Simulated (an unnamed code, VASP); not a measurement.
# Sn: VASP beside the unnamed code

File INCAR:

```
ALGO = Fast
EDIFF = 1E-6
ENCUT = 520
GGA = PS
ISIF = 2
ISMEAR = 0
LASPH = True
LCHARG = False
LREAL = False
LWAVE = False
NBANDS = 13
NELM = 60
PREC = Accurate
SIGMA = 0.15
```

Contents of KPOINTS:

```
k-points
0
Gamma
  18 18 18
```

Contents of POSCAR:

```
Sn
1.0
   -1.9230715965      1.9230715965      1.8946518192
    1.9230715965     -1.9230715965      1.8946518192
    1.9230715965      1.9230715965     -1.8946518192
Sn
1
Direct
    0.0000000000      0.0000000000      0.0000000000
```

Input for the unnamed code:

```yaml
crystal:
  lattice:
    - [-1.9230715965, 1.9230715965, 1.8946518192]
    - [1.9230715965, -1.9230715965, 1.8946518192]
    - [1.9230715965, 1.9230715965, -1.8946518192]
  atoms:
    - { symbol: Sn, position: [0.0, 0.0, 0.0] }
basis:
  ecutwfc: 420
kpoints:
  mp_grid: { grid: [18, 18, 18] }
hamiltonian:
  xc: pbesol
scf:
  occupations: { method: gaussian, width: 0.15 }
output:
  forces: true
  stress: true
  eigenvalues: true
  write_density: true
  write_potential: true
  elf: true
  volumetric_format: npy
```

Change from the starting cell: strain +0.015 along x and y, +0.000 along z, atoms carried along.

Alike in both runs: task single point; functional PBEsol; k mesh 18 × 18 × 18; occupations gaussian, width 0.15 eV; no spin polarisation.

|  | VASP | unnamed code |
| --- | --- | --- |
| version | VASP 6.6.1 | unnamed code |
| potentials or method | VASP PAW PBE potentials, release 64 (Sn_d) | scalar-relativistic, plane waves, PAW |
| plane-wave cutoff (eV) | 520 | 420 |
| valence electrons in the cell | 14 | 14 |

|  | VASP | unnamed code | unnamed code less VASP |
| --- | --- | --- | --- |
| gap on the k mesh at the Fermi level (eV) | none | none | - |
| pressure (GPa) | -3.2 | -3.2 | -0.02 |
| traceless stress, the component that is largest in VASP (GPa) | -0.33 | -0.34 | -0.001 |

VASP's potentials were made for PBE, not for PBEsol. A gap of «none» marks a metal or a gap that the smearing closes.

Cost of the runs:

|  | VASP | unnamed code |
| --- | --- | --- |
| wall time | not given | 20 s |
| run on | 1 core | 1 thread |
| processor | Intel Xeon 6975P-C (Granite Rapids) | Intel Xeon at 2.5 GHz (Skylake/Cascade Lake) |
| launch command | `mpirun -np 1 vasp_std > vasp.out` | `dft run input.yaml --threads 1 --pin off --max-ram 2560MiB --backend cpu --events-out ev --progress --plain --runs-dir out` |

Each time is that of a single run on a shared host, so it is rough. A run may also have computed things that aren't shown. The unnamed code was a development build.
